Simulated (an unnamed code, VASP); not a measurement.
One calculation of MgO, two programs

```xyz
2
Lattice="3.2570 0.0000 0.0000 -1.6285 2.8206 0.0000 0.0000 0.0000 28.0000" Properties=species:S:1:pos:R:3 pbc="T T T"
Mg    0.0000    1.8804   14.0715
O     1.6285    0.9402   13.9285
```

Alike in both runs: task single point; functional PBE; dispersion D3(BJ); k mesh 9 × 9 × 1; occupations gaussian, width 0.02 eV; no spin polarisation.

```csv
,VASP,unnamed code
version,VASP 6.6.1,unnamed code
potentials or method,"VASP PAW PBE potentials, release 64 (Mg, O)","scalar-relativistic, plane waves, PAW"
plane-wave cutoff (eV),520,420
valence electrons in the cell,8,16
```

The unnamed code gave:

| Property | Result |
| --- | --- |
| gap on the k mesh at the Fermi level (eV) | 3.23 |
| least direct gap on the mesh (eV) | 3.49 |
| rms of the force components (eV/Å) | 0.380 |

Question: Estimate VASP's values.

Answer: gap on the k mesh at the Fermi level (eV): 3.21; least direct gap on the mesh (eV): 3.48; rms of the force components (eV/Å): 0.390.

Atom by atom the forces differ by 0.010 eV/Å (rms over components). VASP's potentials hold 8 valence electrons a cell and the unnamed code's 16, so a difference there can come from the potentials and not from the codes.

Cost of the runs:

- unnamed code: 5.7 s of wall time on 1 thread of an Arm Neoverse N1, started by `dft run input.yaml --threads 1 --pin off --max-ram 3072MiB --backend cpu --events-out ev --progress --plain --runs-dir out`.

Each time is that of a single run on a host shared with other jobs, which can slow it. A time includes anything else that the run computed. The unnamed code was a development build.
